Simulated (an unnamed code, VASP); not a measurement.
# Two plane-wave programs on LiNbO3

```
Li Nb O
1.0
     2.73452    1.57877    4.54386
    -2.73452    1.57877    4.54386
     0.00000   -3.15755    4.54386
Li Nb O
2 2 6
Direct
  0.28159 0.28159 0.28159
  0.78159 0.78159 0.78159
  0.00049 0.00049 0.00049
  0.50049 0.50049 0.50049
  0.11046 0.35803 0.72110
  0.72110 0.11046 0.35803
  0.35803 0.72110 0.11046
  0.22110 0.85803 0.61046
  0.85803 0.61046 0.22110
  0.61046 0.22110 0.85803
```

Alike in both runs: task single point; functional PBE; k mesh 6 × 6 × 6; occupations gaussian, width 0.05 eV; no spin polarisation.

|  | VASP | unnamed code |
| --- | --- | --- |
| version | VASP 6.6.1 | unnamed code |
| potentials or method | VASP PAW PBE potentials, release 64 (Li_sv, Nb_sv, O) | scalar-relativistic, plane waves, PAW |
| plane-wave cutoff (eV) | 520 | 520 |
| valence electrons in the cell | 68 | 68 |

VASP gave:

- gap on the k mesh at the Fermi level (eV): 3.08
- least direct gap on the mesh (eV): 3.15
- rms of the force components (eV/Å): 0.520

Question: Estimate the unnamed code's values.

Answer: gap on the k mesh at the Fermi level (eV): 3.09; least direct gap on the mesh (eV): 3.17; rms of the force components (eV/Å): 0.521.

Atom by atom the forces differ by 0.007 eV/Å (rms over components).

Noted on VASP's run: the cutoff is under 1.25 times that of the potentials, so the pressure is a little rough.

Run times:

- unnamed code: 5.6 s of wall time on 4 threads of an Arm Neoverse V1, started by `dft run input.yaml --threads 4 --pin off --max-ram 8192MiB --backend cpu --events-out ev --progress --plain --runs-dir out`.

Each run was timed once on a shared host, so it is rough. A time includes anything else that the run computed. The unnamed code was a development build. These times show the scale of the cost.
